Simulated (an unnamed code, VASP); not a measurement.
## Two plane-wave programs on Ni

Contents of INCAR:

```
SYSTEM = Ni
ALGO = Normal
EDIFF = 1E-6
ENCUT = 520
GGA = PE
ISIF = 2
ISMEAR = -1
ISPIN = 2
ISYM = 0
KPAR = 2
LASPH = .True.
LCHARG = .False.
LMAXMIX = 4
LORBIT = 11
LREAL = .False.
LWAVE = .False.
MAGMOM = 2 -2
NBANDS = 21
NELM = 150
PREC = Accurate
SIGMA = 0.1
```

Contents of KPOINTS:

```
k-points
0
Gamma
  13 13 13
  0 0 0
```

POSCAR

```
Ni
1.0
    3.6150000000      1.8075000000      1.8075000000
    1.8075000000      3.6150000000      1.8075000000
    1.8075000000      1.8075000000      3.6150000000
Ni
2
Direct
    0.0000000000      0.0000000000      0.0000000000
    0.5000000000      0.5000000000      0.5000000000
```

Input for the unnamed code:

```yaml
crystal:
  lattice:
    - [3.615, 1.8075, 1.8075]
    - [1.8075, 3.615, 1.8075]
    - [1.8075, 1.8075, 3.615]
  atoms:
    - { symbol: Ni, position: [0.0, 0.0, 0.0], spin: 2.0 }
    - { symbol: Ni, position: [0.5, 0.5, 0.5], spin: -2.0 }
  symmetry: { detect: false, time_reversal: true }
magnetization:
  spin_polarized: true
hamiltonian:
  xc: pbe
  pseudopotentials: { kind: paw }
basis:
  ecutwfc: 420
kpoints:
  mp_grid: { grid: [13, 13, 13] }
scf:
  occupations: { method: fermi_dirac, width: 0.1 }
  lower_state_search: "off"
output:
  forces: true
  stress: true
  write_density: true
  write_potential: true
  elf: true
  volumetric_format: npy
```

Alike in both runs: task single point; functional PBE; k mesh 13 × 13 × 13; occupations fermi-dirac, width 0.1 eV; collinear spin.

|  | VASP | unnamed code |
| --- | --- | --- |
| version | VASP 6.6.1 | unnamed code |
| potentials or method | VASP PAW PBE potentials, release 64 (Ni) | PAW, plane waves, scalar-relativistic |
| plane-wave cutoff (eV) | 520 | 420 |
| valence electrons in the cell | 20 | 36 |

```csv
,VASP,unnamed code,unnamed code less VASP
pressure (GPa),-13.5,-13.7,-0.19
net moment per atom (μB),0.00,0.00,0.000
size of the moment on the site where the two differ most (μB),0.06,0.13,+0.065
```

Site moments also hang on the region over which each program counts them. VASP's potentials hold 20 valence electrons a cell and the unnamed code's 36, so a difference there can come from the potentials and not from the codes. The unnamed code's warnings: negative dielectric reading, seeded moment not kept.

Cost of the runs:

- unnamed code: 238 s of wall time on 2 threads of an Arm Neoverse V2, started by `dft run input.yaml --threads 2 --pin off --max-ram 5120MiB --backend cpu --events-out ev --progress --plain --runs-dir out`.

Each time is that of a single run on a host shared with other jobs, which can slow it. A run may also have computed things that aren't shown. The unnamed code was a development build. These times show the scale of the cost.
